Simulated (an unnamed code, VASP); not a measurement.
**LiNbO3: VASP beside the unnamed code**

File INCAR:

```
PREC = Accurate ; ENCUT = 600
EDIFF = 1E-7 ; ISMEAR = 0
SIGMA = 0.1 ; LREAL = False
LASPH = True ; NELM = 100
ALGO = Normal ; ISIF = 3
LWAVE = False ; LCHARG = False
GGA = PE ; IBRION = 2
NSW = 90 ; EDIFFG = -0.04
```

The input KPOINTS:

```
regular mesh
0
Gamma
  6 6 6
```

The input POSCAR:

```
LiNbO3
1.0
    2.5752492000      1.4868208200      4.6247301100
   -2.5752492000      1.4868208200      4.6247301100
    0.0000000000     -2.9736416300      4.6247301100
Li Nb O
2 2 6
Direct
    0.7197000100      0.7197000100      0.7197000100
    0.2197000100      0.2197000100      0.2197000100
    0.9999400000      0.9999400000      0.9999400000
    0.4999400000      0.4999400000      0.4999400000
    0.2791299800      0.6412099900      0.8883500000
    0.6412099900      0.8883500000      0.2791299800
    0.8883500000      0.2791299800      0.6412099900
    0.3883500000      0.1412099900      0.7791299800
    0.7791299800      0.3883500000      0.1412099900
    0.1412099900      0.7791299800      0.3883500000
```

Input for the unnamed code:

```yaml
crystal:
  lattice:
    - [2.5752492, 1.48682082, 4.62473011]
    - [-2.5752492, 1.48682082, 4.62473011]
    - [0.0, -2.97364163, 4.62473011]
  atoms:
    - { symbol: Li, position: [0.71970001, 0.71970001, 0.71970001] }
    - { symbol: Li, position: [0.21970001, 0.21970001, 0.21970001] }
    - { symbol: Nb, position: [0.99994, 0.99994, 0.99994] }
    - { symbol: Nb, position: [0.49994, 0.49994, 0.49994] }
    - { symbol: O, position: [0.27912998, 0.64120999, 0.88835] }
    - { symbol: O, position: [0.64120999, 0.88835, 0.27912998] }
    - { symbol: O, position: [0.88835, 0.27912998, 0.64120999] }
    - { symbol: O, position: [0.38835, 0.14120999, 0.77912998] }
    - { symbol: O, position: [0.77912998, 0.38835, 0.14120999] }
    - { symbol: O, position: [0.14120999, 0.77912998, 0.38835] }
basis:
  ecutwfc: 420
kpoints:
  mp_grid: { grid: [6, 6, 6] }
hamiltonian:
  xc: pbe
scf:
  occupations: { method: gaussian, width: 0.1 }
  lower_state_search: "off"
output:
  forces: true
  stress: true
  eigenvalues: true
relax:
  adjacent_minimum: "off"
  f_tol: 0.04
  max_steps: 70
  cell: { stress_tol: 0.4 }
```

Alike in both runs: task relaxation of cell and atoms; functional PBE; k mesh 6 × 6 × 6; occupations gaussian, width 0.1 eV; no spin polarisation.

|  | VASP | unnamed code |
| --- | --- | --- |
| version | VASP 6.6.1 | unnamed code |
| potentials or method | VASP PAW PBE potentials, release 64 (Li_sv, Nb_sv, O) | scalar-relativistic, plane waves, PAW |
| plane-wave cutoff (eV) | 600 | 420 |
| valence electrons in the cell | 68 | 68 |

VASP gave:

| Property | Result |
| --- | --- |
| gap on the k mesh at the Fermi level, each at its own relaxed structure (eV) | 3.52 |
| relaxed volume (Å³/atom) | 10.83 |
| relaxed length of the cell vector where the two differ most in proportion (Å) | 5.535 |

Task: What did the unnamed code give for the same quantities?

Result: gap on the k mesh at the Fermi level, each at its own relaxed structure (eV): 3.55; relaxed volume (Å³/atom): 10.88; relaxed length of the cell vector where the two differ most in proportion (Å): 5.544.

Noted on VASP's run: the cutoff is under 1.25 times that of the potentials, so the pressure is a little rough.

Cost of the runs:

|  | VASP | unnamed code |
| --- | --- | --- |
| wall time | not given | 64 s |
| run on | 1 core | 1 thread |
| processor | Intel Xeon Platinum 8259CL (Skylake/Cascade Lake) | Arm Neoverse V2 |
| launch command | `mpirun -np 1 vasp_std > vasp.out` | `dft run input.yaml --threads 1 --pin off --max-ram 2560MiB --backend cpu --events-out ev --progress --plain --runs-dir out` |

Each time is that of a single run on a host shared with other jobs, which can slow it. The unnamed code's time covers its whole relaxation, of 5 steps. The unnamed code was a development build.
